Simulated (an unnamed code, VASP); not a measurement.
# SiPb in VASP and in the unnamed code

```
Pb Si
1.0
     0.00000    2.89116    2.89116
     2.89116    0.00000    2.89116
     2.89116    2.89116    0.00000
Pb Si
1 1
Direct
  0.00000 0.00000 0.00000
  0.50000 0.50000 0.50000
```

Change from the starting cell: volume scaled by 0.96, crystal datasets.

Alike in both runs: task electric field gradients; functional PBE; k mesh 13 × 13 × 13; occupations fermi-dirac, width 0.05 eV; no spin polarisation.

|  | VASP | unnamed code |
| --- | --- | --- |
| version | VASP 6.6.1 | unnamed code |
| potentials or method | VASP PAW PBE potentials, release 64 (Pb_d, Si), cutoff 520 eV | all-electron PAW with datasets made for the crystal, scalar-relativistic |

```tsv
	VASP	unnamed code	unnamed code less VASP
pressure (GPa)	2.3	2.3	+0.05
```

The unnamed code ran all-electron here, and VASP with PAW potentials.

Neither program's run includes spin-orbit coupling.

Cost of the runs:

- unnamed code: 7.6 s of wall time on 1 thread (processor not recorded), started by `dft run input.yaml --threads 1 --pin off --max-ram 2048MiB --backend cpu --events-out ev --progress --plain --runs-dir out`.

Each time is that of a single run on a host shared with other jobs, which can slow it. A run may also have computed things that aren't shown. The unnamed code was a development build.
